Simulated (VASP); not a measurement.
# Te2Mo (P6_3/mmc) in VASP: a series of runs

Runs on Te2Mo. Level: PBEsol. Tasks: single point.

Program: VASP 6.6.1. These are calculated values, not measurements. Logs are shortened: lines on timing, memory, paths and dates and some standing lists are left out, and cuts for length are marked.

## 1. The cell of the first run

The structure is hexagonal, space group P6_3/mmc (No. 194). Conventional cell: a = 3.518 Å, b = 3.518 Å, c = 13.974 Å, α = 90.00°, β = 90.00°, γ = 120.00°. Within 3.7 Å of Te (site symmetry 3m) lie 3 Mo at 2.72 Å and 7 Te at 3.52 to 3.61 Å. Mo (site symmetry -6m2) has 6 Te at 2.72 Å and 6 Mo at 3.52 Å within 3.6 Å.

## 2. Single point, PBEsol

File INCAR:

```
ALGO = Normal
EDIFF = 1E-6
ENCUT = 500
GGA = PS
GGA_COMPAT = F
ISIF = 2
ISMEAR = 1
ISYM = 0
LASPH = T
LCHARG = F
LREAL = F
LWAVE = F
NBANDS = 35
NELM = 120
PREC = Accurate
SIGMA = 0.117
```

File KPOINTS:

```
Automatic mesh
0
Gamma
  8 8 2
  0.5 0.5 0.5
```

File POSCAR:

```
Te2Mo
1.0
    3.5182000000      0.0000000000      0.0000000000
   -1.7591000000      3.0468505800      0.0000000000
    0.0000000000      0.0000000000     13.9736000000
Te Mo
4 2
Direct
    0.3333333300      0.6666666700      0.6210000000
    0.6666666700      0.3333333300      0.1210000000
    0.3333333300      0.6666666700      0.8790000000
    0.6666666700      0.3333333300      0.3790000000
    0.3333333300      0.6666666700      0.2500000000
    0.6666666700      0.3333333300      0.7500000000
```

Potentials or basis: VASP PAW PBE potentials, release 64 (Te, Mo_sv).

Started as:

```
$ cat potpaw_PBE.64/Te/POTCAR potpaw_PBE.64/Mo_sv/POTCAR > POTCAR
$ mpirun -np 1 vasp_std > vasp.out
```

OUTCAR:

```text
EDIFF = 1E-6
   ENCUT = 500
   GGA = PS
   ISIF = 2
   ISMEAR = 1
   ISYM = 0
   LASPH = T
   LREAL = F
   NELM = 120
   PREC = Accurate

 ion  position               nearest neighbor table
   1  0.333  0.667  0.621-   6 2.72   6 2.72   6 2.72   3 3.61
   2  0.667  0.333  0.121-   5 2.72   5 2.72   5 2.72   4 3.61
   3  0.333  0.667  0.879-   6 2.72   6 2.72   6 2.72   1 3.61
   4  0.667  0.333  0.379-   5 2.72   5 2.72   5 2.72   2 3.61
   5  0.333  0.667  0.250-   2 2.72   4 2.72   2 2.72   4 2.72   2 2.72   4 2.72
   6  0.667  0.333  0.750-   1 2.72   3 2.72   1 2.72   3 2.72   1 2.72   3 2.72

IMPORTANT INFORMATION: All symmetrisations will be switched off!
NOSYMM: (Re-)initialisation of all symmetry stuff for point group C_1.

----------------------------------------------------------------------------------------

                                     Primitive cell

  volume of cell :     149.7890

  direct lattice vectors                    reciprocal lattice vectors
     3.518200000  0.000000000  0.000000000     0.284236257  0.164103879  0.000000000
    -1.759100000  3.046850580  0.000000000     0.000000000  0.328207759  0.000000000
     0.000000000  0.000000000 13.973600000     0.000000000  0.000000000  0.071563520

  length of vectors
     3.518200000  3.518200004 13.973600000     0.328207759  0.328207759  0.071563520

  position of ions in fractional coordinates (direct lattice)
     0.333333330  0.666666670  0.621000000
     0.666666670  0.333333330  0.121000000
     0.333333330  0.666666670  0.879000000
     0.666666670  0.333333330  0.379000000
     0.333333330  0.666666670  0.250000000
     0.666666670  0.333333330  0.750000000

  ion indices of the primitive-cell ions
   primitive index   ion index
                 1           1
                 2           2
                 3           3
                 4           4
                 5           5
                 6           6

----------------------------------------------------------------------------------------

 KPOINTS: Automatic mesh

Automatic generation of k-mesh.
 Grid dimensions read from file:
 generate k-points for:    8    8    2

 Generating k-lattice:

  Cartesian coordinates                     Fractional coordinates (reciprocal lattice)
     0.035529532  0.020512985  0.000000000     0.125000000  0.000000000  0.000000000
     0.000000000  0.041025970  0.000000000     0.000000000  0.125000000  0.000000000
     0.000000000  0.000000000  0.035781760     0.000000000  0.000000000  0.500000000

  Length of vectors
     0.041025970  0.041025970  0.035781760

  Shift w.r.t. Gamma in fractional coordinates (k-lattice)
     0.500000000  0.500000000  0.500000000

 Subroutine IBZKPT returns following result:
 ===========================================

 Found    192 irreducible k-points:

 Following reciprocal coordinates:
            Coordinates               Weight
  0.062500  0.062500  0.250000      2.000000
 -0.062500  0.125000  0.250000      2.000000
 -0.125000  0.062500  0.250000      2.000000
 -0.062500 -0.062500  0.250000      2.000000
  0.062500 -0.125000  0.250000      2.000000
  0.125000 -0.062500  0.250000      2.000000
[... 16 lines left out ...]
  0.062500 -0.375000  0.250000      2.000000
  0.375000 -0.312500  0.250000      2.000000
 [... further k-points ...]
   k-points           NKPTS =    192   k-points in BZ     NKDIM =    192   number of bands    NBANDS=     35
   number of dos      NEDOS =    301   number of ions     NIONS =      6
   total plane-waves  NPLWV =  84672
   dimension x,y,z NGX =    28 NGY =   28 NGZ =  108
   dimension x,y,z NGXF=    56 NGYF=   56 NGZF=  216
   ions per type =               4   2
   NGX,Y,Z   is equivalent  to a cutoff of  13.23, 13.23, 12.85 a.u.
   NGXF,Y,Z  is equivalent  to a cutoff of  26.46, 26.46, 25.70 a.u.
 SYSTEM =  unknown system
   PREC   = accura    normal or accurate (medium, high low for compatibility)
   ISTART =      0    job   : 0-new  1-cont  2-samecut
   ICHARG =      2    charge: 1-file 2-atom 10-const
   ISPIN  =      1    spin polarized calculation?
   LNONCOLLINEAR =      F non collinear calculations
   LSORBIT =      F    spin-orbit coupling
   LASPH  =      T    aspherical Exc in radial PAW
   ENCUT  =  500.0 eV  36.75 Ry    6.06 a.u.   6.41  6.41 25.48*2*pi/ulx,y,z
   NELM   =    120;   NELMIN=  2; NELMDL= -5     # of ELM steps
   EDIFF  = 0.1E-05   stopping-criterion for ELM
   LREAL  =      F    real-space projection
   EDIFFG = 0.1E-04   stopping-criterion for IOM
   NSW    =      0    number of steps for IOM
   IBRION =     -1    ionic relax: 0-MD 1-quasi-New 2-CG
   NFREE  =      0    steps in history (QN), initial steepest desc. (CG)
   ISIF   =      2    stress and relaxation
   ISYM   =      0    0-nonsym 1-usesym 2-fastsym
   POTIM  = 0.5000    time-step for ionic-motion
   TEBEG  =    0.0;   TEEND  =   0.0 temperature during run
   PSTRESS=    0.0 pullay stress
   NELECT =      52.0000    total number of electrons
   NUPDOWN=      -1.0000    fix difference up-down
   EMIN   =  10.00;   EMAX   =-10.00  energy-range for DOS
   EFERMI =   0.00;   METHOD = LEGACY
   ISMEAR =     1;   SIGMA  =   0.12  broadening in eV -4-tet -1-fermi 0-gaus
   EFERMI_NEDOS =   21; number of points for ismear=-14 and -15
   IALGO  =     38    algorithm
   IMIX   =      4    mixing-type and parameters
     AMIX     =   0.40;   BMIX     =  1.00
     AMIX_MAG =   1.60;   BMIX_MAG =  1.00
  volume/ion in A,a.u.               =      24.96       168.47
  Fermi-wavevector in a.u.,A,eV,Ry     =   1.150578  2.174277 18.011787  1.323829
  Thomas-Fermi vector in A             =   2.287241
   LORBIT       =      0    0 simple, 1 ext, 2 COOP (PROOUT), +10 PAW based schemes
   GGA     = PS    functional components
   LHFCALC =     F    Hartree Fock is set to
   AEXX    =    0.0000 exact exchange contribution
   IVDW    =     0    specifies the selected vdW correction
   LEPSILON=     F    determine dielectric tensor
   LRPA    =     F    only Hartree local field effects (RPA)
 non-spin polarized calculation
 Methfessel and Paxton  Order N= 1 SIGMA  =   0.12
  energy-cutoff  :      500.00
  volume of cell :      149.79
 maximum number of plane-waves:      3832
 NGX is ok and might be reduce to    28

 number of electron      51.9999997 magnetization

 Free energy of the ion-electron system (eV)
  ---------------------------------------------------
  ext. energy  EPLUGINS =         0.00000000
  ---------------------------------------------------
  free energy    TOTEN  =       -39.38910133 eV

  energy without entropy =      -39.39052111  energy(sigma->0) =      -39.38957459

 E-fermi :   8.0170     XC(G=0): -10.5813

 val. band max:        7.9547684368   @ k =  -0.0625  -0.0000   0.2500
 cond. band min:       8.8054017288   @ k =   0.1875   0.1875   0.2500
 fundamental gap:      0.8506332921
 Fermi energy:         8.0169808864

 k-point     1 :       0.0625    0.0625    0.2500
  band No.  band energies     occupation
      1     -52.7182      2.00000
      2     -52.7182      2.00000
      3     -26.9127      2.00000
      4     -26.9127      2.00000
      5     -26.7997      2.00000
      6     -26.7996      2.00000
[... 27 lines left out ...]
     34      11.2012      0.00000
     35      14.4489      0.00000

 k-point     2 :      -0.0625    0.1250    0.2500
  band No.  band energies     occupation
      1     -52.7182      2.00000
      2     -52.7182      2.00000
      3     -26.9127      2.00000
      4     -26.9127      2.00000
      5     -26.7997      2.00000
      6     -26.7996      2.00000
[... 27 lines left out ...]
     34      11.2012      0.00000
     35      14.4491      0.00000

 k-point     3 :      -0.1250    0.0625    0.2500
  band No.  band energies     occupation
      1     -52.7182      2.00000
      2     -52.7182      2.00000
      3     -26.9127      2.00000
      4     -26.9127      2.00000
      5     -26.7997      2.00000
      6     -26.7996      2.00000
[... 27 lines left out ...]
     34      11.2012      0.00000
     35      14.4493      0.00000

 k-point     4 :      -0.0625   -0.0625    0.2500
  band No.  band energies     occupation
      1     -52.7182      2.00000
      2     -52.7182      2.00000
      3     -26.9127      2.00000
      4     -26.9127      2.00000
      5     -26.7997      2.00000
      6     -26.7996      2.00000
[... 27 lines left out ...]
     34      11.2012      0.00000
     35      14.4489      0.00000

 k-point     5 :       0.0625   -0.1250    0.2500
  band No.  band energies     occupation
      1     -52.7182      2.00000
      2     -52.7182      2.00000
      3     -26.9127      2.00000
      4     -26.9127      2.00000
      5     -26.7997      2.00000
      6     -26.7996      2.00000
[... 638 lines left out ...]
 k-point    22 :      -0.3125   -0.0625    0.2500
  band No.  band energies     occupation
      1     -52.7115      2.00000
      2     -52.7114      2.00000
      3     -26.8927      2.00000
      4     -26.8926      2.00000
      5     -26.8872      2.00000
      6     -26.8872      2.00000
[... 27 lines left out ...]
     34      11.7617      0.00000
     35      12.9750      0.00000

 k-point    23 :       0.0625   -0.3750    0.2500
  band No.  band energies     occupation
      1     -52.7115      2.00000
      2     -52.7114      2.00000
      3     -26.8927      2.00000
      4     -26.8926      2.00000
      5     -26.8872      2.00000
      6     -26.8872      2.00000
[... 27 lines left out ...]
     34      11.7617      0.00000
     35      12.9750      0.00000

 k-point    24 :       0.3750   -0.3125    0.2500
  band No.  band energies     occupation
      1     -52.7115      2.00000
      2     -52.7114      2.00000
      3     -26.8927      2.00000
      4     -26.8926      2.00000
      5     -26.8872      2.00000
      6     -26.8872      2.00000
[... 27 lines left out ...]
     34      11.7617      0.00000
     35      12.9750      0.00000

 [... further k-points ...]

------------------------ aborting loop because EDIFF is reached ----------------------------------------

  FORCE on cell =-STRESS in cart. coord.  units (eV):
  Direction    XX          YY          ZZ          XY          YZ          ZX
  --------------------------------------------------------------------------------------
  -------------------------------------------------------------------------------------
  Total       -1.1846726     -1.1846813     -0.5382018      0.0000086     -0.0000184     -0.0000087
  in kB      -12.6715268    -12.6716192     -5.7567289      0.0000920     -0.0001967     -0.0000928
  external PRESSURE =     -10.3666249 kB  Pullay stress =       0.0000000 kB

 VOLUME and BASIS-vectors are now :
 -----------------------------------------------------------------------------
  energy-cutoff  :      500.00
  volume of cell :      149.79
      direct lattice vectors                 reciprocal lattice vectors
     3.518200000  0.000000000  0.000000000     0.284236257  0.164103879  0.000000000
    -1.759100000  3.046850580  0.000000000     0.000000000  0.328207759  0.000000000
     0.000000000  0.000000000 13.973600000     0.000000000  0.000000000  0.071563520

 POSITION                                       TOTAL-FORCE (eV/Angst)
 -----------------------------------------------------------------------------------
     -0.00000      2.03123      8.67761         0.000000     -0.000000      0.060448
      1.75910      1.01562      1.69081        -0.000000      0.000000      0.060250
     -0.00000      2.03123     12.28279        -0.000000     -0.000000     -0.060448
      1.75910      1.01562      5.29599        -0.000000     -0.000000     -0.060249
     -0.00000      2.03123      3.49340         0.000001     -0.000000     -0.000001
      1.75910      1.01562     10.48020        -0.000000      0.000000      0.000001
 -----------------------------------------------------------------------------------
    total drift:                               -0.000000      0.000000      0.000002

  FREE ENERGIE OF THE ION-ELECTRON SYSTEM (eV)
  ---------------------------------------------------
  free  energy   TOTEN  =       -39.3891013290 eV

  energy  without entropy=      -39.3905211069  energy(sigma->0) =      -39.38957459
```

Wall time 14 min (1 thread of Oxide Virtual Turin-like, shared host); peak memory 0.79 GiB.

Results:

```
Free energy            : -39.3891 eV
Pressure               : -1.0 GPa
Largest force          : 0.060 eV/Å
Band gap on the k mesh : 0.85 eV (least direct gap 1.14 eV)
```

Forces on the atoms (eV/Å):
```
Te   0.000  0.000  0.060
Te   0.000  0.000  0.060
Te   0.000  0.000 -0.060
Te   0.000  0.000 -0.060
Mo   0.000  0.000  0.000
Mo   0.000  0.000  0.000
```

Stress tensor (GPa, compression positive):
```
-1.27  0.00  0.00
 0.00 -1.27  0.00
 0.00  0.00 -0.58
```

Levels at points of the mesh, in eV from the valence-band top:
```
           k point  band 24  band 25  band 26  band 27  band 28  band 29
(0.06, 0.06, 0.25)    -0.98    -0.11    -0.04     2.44     2.45     2.57
```

Caveat: the PAW data sets were made with another functional, which shifts forces and pressure a little; spin-orbit coupling is left out, which moves the levels of the heavy elements; a shifted mesh leaves out Γ, where band edges can lie; this functional lacks dispersion, which binds layers or chains, so the pressure and a relaxed spacing across them are unreliable. A k mesh can miss the band edges.

[end of part 1 of 2]
